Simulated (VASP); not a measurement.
# EuMn (P4mm) in VASP: single point with PBE+U

Aim: the single point of EuMn with PBE+U.

All numbers are computed with VASP 6.6.1; they aren't measurements. Logs are shortened: lines on timing, memory, paths and dates and some standing lists are left out, and cuts for length are marked.

**1. The cell of the first run**

The structure is tetragonal, space group P4mm (No. 99). The conventional cell has a = 3.760 Å, b = 3.760 Å, c = 3.760 Å, α = 90.00°, β = 90.00°, γ = 90.00°. Eu (site symmetry 4mm) has 8 Mn at 3.14 to 3.38 Å and 6 Eu at 3.76 Å within 4.1 Å. Mn (site symmetry 4mm) has 8 Eu at 3.14 to 3.38 Å and 6 Mn at 3.76 Å within 4.1 Å.

**2. Single point, PBE+U, collinear spin, ferrimagnetic start (atom 1 (Eu) moved 0.2 Å along y)**

Input file INCAR:

```
PREC     = Accurate       # precision mode
ENCUT    = 520            # plane-wave cutoff, eV
EDIFF    = 1E-6           # SCF threshold, eV
ISMEAR   = 0              # smearing method
SIGMA    = 0.05           # smearing width, eV
LREAL    = F              # projectors in reciprocal space
LASPH    = T              # aspherical terms in the spheres
NELM     = 150            # most SCF steps
ALGO     = Fast           # electronic algorithm
ISIF     = 2              # what is computed and relaxed
LWAVE    = F              # write WAVECAR
LCHARG   = F              # write CHGCAR
ISPIN    = 2              # spin polarisation
MAGMOM   = 7.77 -4.35     # initial moments
LORBIT   = 11             # projections on sites
LMAXMIX  = 6              # l up to which the mixer works
LDAU     = T              # DFT+U
LDAUTYPE = 2            
LDAUL    = 3 -1           # shell
LDAUU    = 6 0            # U, eV
LDAUJ    = 0 0          
LDAUPRINT= 1            
GGA      = PE             # functional
NBANDS   = 26             # bands
```

Input file KPOINTS:

```
regular mesh
0
Gamma
  8 8 8
```

Input file POSCAR:

```
EuMn
1.0
    3.7595588182      0.0000000000      0.0000000000
    0.0000000000      3.7595588182      0.0000000000
    0.0000000000      0.0000000000      3.7595588182
Eu Mn
1 1
Direct
    0.0000000000      0.0531977313      0.0000000000
    0.5000000000      0.5000000000      0.5000000000
```

Potentials or basis: VASP PAW PBE potentials, release 64 (Eu, Mn_pv).

The run is started by

```
$ cat potpaw_PBE.64/Eu/POTCAR potpaw_PBE.64/Mn_pv/POTCAR > POTCAR
$ mpirun -np 1 vasp_std > vasp.out
```

OUTCAR:

```text
PREC = Accurate
   ENCUT = 520
   EDIFF = 1E-6
   ISMEAR = 0
   LREAL = F
   LASPH = T
   NELM = 150
   ISIF = 2
   ISPIN = 2
   LORBIT = 11
   GGA = PE

 ion  position               nearest neighbor table
   1  0.000  0.053  0.000-   2 3.14   2 3.14   2 3.14   2 3.14
   2  0.500  0.500  0.500-   1 3.14   1 3.14   1 3.14   1 3.14

  LATTYP: Found a simple cubic cell.
 ALAT       =     3.7595588182

  Lattice vectors:

 A1 = (   3.7595588182,   0.0000000000,   0.0000000000)
 A2 = (   0.0000000000,   3.7595588182,   0.0000000000)
 A3 = (   0.0000000000,   0.0000000000,   3.7595588182)

Analysis of symmetry for initial positions (statically):
=====================================================================
 Subroutine PRICEL returns:
 Original cell was already a primitive cell.

 Routine SETGRP: Setting up the symmetry group for a
 simple cubic supercell.

 Subroutine GETGRP returns: Found  8 space group operations
 (whereof  8 operations were pure point group operations)
 out of a pool of 48 trial point group operations.

The static configuration has the point symmetry C_4v.

Analysis of symmetry for dynamics (positions and initial velocities):
=====================================================================
 Subroutine PRICEL returns:
 Original cell was already a primitive cell.

 Routine SETGRP: Setting up the symmetry group for a
 simple cubic supercell.

 Subroutine GETGRP returns: Found  8 space group operations
 (whereof  8 operations were pure point group operations)
 out of a pool of 48 trial point group operations.

The dynamic configuration has the point symmetry C_4v.

Analysis of structural, dynamic, and magnetic symmetry:
=====================================================================
 Subroutine PRICEL returns:
 Original cell was already a primitive cell.

 Routine SETGRP: Setting up the symmetry group for a
 simple cubic supercell.

 Subroutine GETGRP returns: Found  8 space group operations
 (whereof  8 operations were pure point group operations)
 out of a pool of 48 trial point group operations.

The overall configuration has the point symmetry C_4v.

 Subroutine INISYM returns: Found  8 space group operations
 (whereof  8 operations are pure point group operations),
 and found     1 'primitive' translations

----------------------------------------------------------------------------------------

                                     Primitive cell

  volume of cell :      53.1387

  direct lattice vectors                    reciprocal lattice vectors
     3.759558818  0.000000000  0.000000000     0.265988657  0.000000000  0.000000000
     0.000000000  3.759558818  0.000000000     0.000000000  0.265988657  0.000000000
     0.000000000  0.000000000  3.759558818     0.000000000  0.000000000  0.265988657

  length of vectors
[... 113 lines left out ...]
   AEXX    =    0.0000 exact exchange contribution
   IVDW    =     0    specifies the selected vdW correction
   LEPSILON=     F    determine dielectric tensor
   LRPA    =     F    only Hartree local field effects (RPA)
 spin polarized calculation
 RMM-DIIS sequential band-by-band and
 Gauss-broadening in eV      SIGMA  =   0.05
  energy-cutoff  :      520.00
  volume of cell :       53.14
 maximum number of plane-waves:      1472
 NGX is ok and might be reduce to    28

atom =   1  type =  1  l = 3

 onsite density matrix

spin component  1

  0.9669  0.0000  0.0012  0.0000 -0.0000  0.0000  0.0000
  0.0000  0.9643  0.0000 -0.0000  0.0000  0.0000 -0.0000
  0.0012  0.0000  0.9663  0.0000 -0.0000  0.0000  0.0000
  0.0000 -0.0000  0.0000  0.9674 -0.0000  0.0001 -0.0000
 -0.0000  0.0000 -0.0000 -0.0000  0.9646  0.0000 -0.0021
  0.0000  0.0000  0.0000  0.0001  0.0000  0.9631 -0.0000
  0.0000 -0.0000  0.0000 -0.0000 -0.0021 -0.0000  0.9659

spin component  2

  0.0006 -0.0000 -0.0000 -0.0000  0.0000 -0.0000 -0.0000
 -0.0000  0.0012  0.0000  0.0000  0.0000 -0.0000 -0.0000
 -0.0000  0.0000  0.0006  0.0000 -0.0000 -0.0000  0.0000
 -0.0000  0.0000  0.0000  0.0006  0.0000 -0.0000  0.0000
  0.0000  0.0000 -0.0000  0.0000  0.0007  0.0000  0.0001
 -0.0000 -0.0000 -0.0000 -0.0000  0.0000  0.0007  0.0000
 -0.0000 -0.0000  0.0000  0.0000  0.0001  0.0000  0.0006

 occupancies and eigenvectors

  o =  0.0006  v =  0.0000  0.0000  0.0000  0.0000  0.0000  0.0000  0.0000 -0.0000 -0.0000 -0.0000  0.0002  0.4313  0.0000 -0.9022      0.0000  0.0000  0.0000  0.0000  0.0000  0.0000  0.0000  0.0000  0.0000  0.0000  0.0000  0.0000  0.0000  0.0000
  o =  0.0006  v =  0.0000  0.0000  0.0000  0.0000  0.0000  0.0000  0.0000  0.0000 -0.0000  0.0000  0.9774 -0.0001  0.2115  0.0002      0.0000  0.0000  0.0000  0.0000  0.0000  0.0000  0.0000  0.0000  0.0000  0.0000  0.0000  0.0000  0.0000  0.0000
  o =  0.0006  v =  0.0000  0.0000  0.0000  0.0000  0.0000  0.0000  0.0000  0.7906  0.0000  0.6124 -0.0000  0.0000 -0.0000 -0.0000      0.0000  0.0000  0.0000  0.0000  0.0000  0.0000  0.0000  0.0000  0.0000  0.0000  0.0000  0.0000  0.0000  0.0000
  o =  0.0007  v =  0.0000  0.0000  0.0000  0.0000  0.0000  0.0000  0.0000  0.6124  0.0000 -0.7906 -0.0000 -0.0000 -0.0000 -0.0000      0.0000  0.0000  0.0000  0.0000  0.0000  0.0000  0.0000  0.0000  0.0000  0.0000  0.0000  0.0000  0.0000  0.0000
  o =  0.0007  v =  0.0000  0.0000  0.0000  0.0000  0.0000  0.0000  0.0000  0.0000  0.0000 -0.0000 -0.2115 -0.0002  0.9774 -0.0001      0.0000  0.0000  0.0000  0.0000  0.0000  0.0000  0.0000  0.0000  0.0000  0.0000  0.0000  0.0000  0.0000  0.0000
  o =  0.0007  v =  0.0000  0.0000  0.0000  0.0000  0.0000  0.0000  0.0000  0.0000 -0.0000 -0.0000 -0.0000  0.9022  0.0002  0.4313      0.0000  0.0000  0.0000  0.0000  0.0000  0.0000  0.0000  0.0000  0.0000  0.0000  0.0000  0.0000  0.0000  0.0000
  o =  0.0012  v =  0.0000  0.0000  0.0000  0.0000  0.0000  0.0000  0.0000  0.0000 -1.0000  0.0000 -0.0000 -0.0000  0.0000  0.0000      0.0000  0.0000  0.0000  0.0000  0.0000  0.0000  0.0000  0.0000  0.0000  0.0000  0.0000  0.0000  0.0000  0.0000
  o =  0.9631  v =  0.0000 -0.0000  0.0000  0.0259 -0.1020 -0.9916 -0.0748  0.0000  0.0000  0.0000  0.0000  0.0000  0.0000  0.0000      0.0000  0.0000  0.0000  0.0000  0.0000  0.0000  0.0000  0.0000  0.0000  0.0000  0.0000  0.0000  0.0000  0.0000
  o =  0.9631  v =  0.0000 -0.0000  0.0000  0.0033  0.7998 -0.1264  0.5868  0.0000  0.0000  0.0000  0.0000  0.0000  0.0000  0.0000      0.0000  0.0000  0.0000  0.0000  0.0000  0.0000  0.0000  0.0000  0.0000  0.0000  0.0000  0.0000  0.0000  0.0000
  o =  0.9643  v = -0.0000  1.0000  0.0000 -0.0000  0.0000 -0.0000 -0.0000  0.0000  0.0000  0.0000  0.0000  0.0000  0.0000  0.0000      0.0000  0.0000  0.0000  0.0000  0.0000  0.0000  0.0000  0.0000  0.0000  0.0000  0.0000  0.0000  0.0000  0.0000
  o =  0.9654  v = -0.6124 -0.0000  0.7906  0.0000 -0.0000 -0.0000  0.0000  0.0000  0.0000  0.0000  0.0000  0.0000  0.0000  0.0000      0.0000  0.0000  0.0000  0.0000  0.0000  0.0000  0.0000  0.0000  0.0000  0.0000  0.0000  0.0000  0.0000  0.0000
  o =  0.9674  v =  0.0000  0.0000 -0.0000  0.9970  0.0433  0.0260 -0.0591  0.0000  0.0000  0.0000  0.0000  0.0000  0.0000  0.0000      0.0000  0.0000  0.0000  0.0000  0.0000  0.0000  0.0000  0.0000  0.0000  0.0000  0.0000  0.0000  0.0000  0.0000
  o =  0.9674  v = -0.0000 -0.0000  0.0000 -0.0732  0.5900 -0.0019 -0.8041  0.0000  0.0000  0.0000  0.0000  0.0000  0.0000  0.0000      0.0000  0.0000  0.0000  0.0000  0.0000  0.0000  0.0000  0.0000  0.0000  0.0000  0.0000  0.0000  0.0000  0.0000
  o =  0.9679  v = -0.7906  0.0000 -0.6124 -0.0000  0.0000 -0.0000 -0.0000  0.0000  0.0000  0.0000  0.0000  0.0000  0.0000  0.0000      0.0000  0.0000  0.0000  0.0000  0.0000  0.0000  0.0000  0.0000  0.0000  0.0000  0.0000  0.0000  0.0000  0.0000

 number of electron      30.0000034 magnetization       3.5905998

 Free energy of the ion-electron system (eV)
  ---------------------------------------------------
  ext. energy  EPLUGINS =         0.00000000
  ---------------------------------------------------
  free energy    TOTEN  =       -18.72527585 eV

  energy without entropy =      -18.72175176  energy(sigma->0) =      -18.72351381

 E-fermi :   3.5777     XC(G=0): -10.0334

 val. band max:        3.5765093151   @ k =   0.2500   0.0000   0.3750
 cond. band min:       3.5783940794   @ k =   0.0000   0.3750   0.2500
 fundamental gap:      0.0018847643
 Fermi energy:         3.5776684262

 spin component 1

 k-point     1 :       0.0000    0.0000    0.0000
  band No.  band energies     occupation
      1     -42.4337      1.00000
      2     -42.4337      1.00000
      3     -42.4267      1.00000
      4     -36.6257      1.00000
      5     -15.4261      1.00000
      6     -15.4251      1.00000
[... 1385 lines left out ...]
     25      12.8490      0.00000
     26      13.0444      0.00000

 [... further k-points ...]

------------------------ aborting loop because EDIFF is reached ----------------------------------------

  FORCE on cell =-STRESS in cart. coord.  units (eV):
  Direction    XX          YY          ZZ          XY          YZ          ZX
  --------------------------------------------------------------------------------------
  -------------------------------------------------------------------------------------
  Total       -0.0906373     -0.2143274     -0.0906373      0.0000000      0.0000000     -0.0000000
  in kB       -2.7327935     -6.4621576     -2.7327935      0.0000000      0.0000000     -0.0000000
  external PRESSURE =      -3.9759149 kB  Pullay stress =       0.0000000 kB

 VOLUME and BASIS-vectors are now :
 -----------------------------------------------------------------------------
  energy-cutoff  :      520.00
  volume of cell :       53.14
      direct lattice vectors                 reciprocal lattice vectors
     3.759558818  0.000000000  0.000000000     0.265988657  0.000000000  0.000000000
     0.000000000  3.759558818  0.000000000     0.000000000  0.265988657  0.000000000
     0.000000000  0.000000000  3.759558818     0.000000000  0.000000000  0.265988657

 POSITION                                       TOTAL-FORCE (eV/Angst)
 -----------------------------------------------------------------------------------
      0.00000      0.20000      0.00000        -0.000000     -0.532771      0.000000
      1.87978      1.87978      1.87978         0.000000      0.532771     -0.000000
 -----------------------------------------------------------------------------------
    total drift:                                0.000000      0.002337     -0.000000

  FREE ENERGIE OF THE ION-ELECTRON SYSTEM (eV)
  ---------------------------------------------------
  free  energy   TOTEN  =       -18.7252758535 eV

  energy  without entropy=      -18.7217517587  energy(sigma->0) =      -18.72351381

 total charge

# of ion       s       p       d       f       tot
--------------------------------------------------
    1        2.070   5.735   0.365   6.756  14.926
    2        0.374   6.095   4.945   0.000  11.414
--------------------------------------------------
tot          2.445  11.831   5.310   6.756  26.341

 magnetization (x)

# of ion       s       p       d       f       tot
--------------------------------------------------
    1        0.010  -0.106   0.178   6.746   6.828
    2       -0.065   0.031  -3.772   0.000  -3.806
--------------------------------------------------
tot         -0.055  -0.075  -3.594   6.746   3.022
```

Run time: 16 min. Hardware: 1 thread of Oxide Virtual Turin-like, shared host; peak memory 0.29 GiB.

Results:

| Property | Result |
| --- | --- |
| Free energy | -18.7253 eV |
| Pressure | -0.4 GPa |
| Largest force | 0.533 eV/Å |
| Net moment | 3.59 μB per cell |
| Site moments | Eu +6.83; Mn -3.81 μB |
| Valence electrons inside the program's atomic spheres | Eu 14.93; Mn 11.41 |

Forces in eV/Å, atoms in the order of the input:
```
Eu   0.000 -0.533  0.000
Mn   0.000  0.533  0.000
```

Stress tensor (GPa, compression positive):
```
-0.27  0.00  0.00
 0.00 -0.65  0.00
 0.00  0.00 -0.27
```

Eigenvalues of the final occupation matrices:
```csv
site,spin,trace,eigenvalues
site 1 f,1,6.76,0.96 0.96 0.96 0.97 0.97 0.97 0.97
site 1 f,2,0.00,0.00 0.00 0.00 0.00 0.00 0.00 0.00
```

Caveat: the cell differs from its parent crystal (atom 1 (Eu) moved 0.2 Å along y); spin-orbit coupling is left out, which moves the levels of the heavy elements.
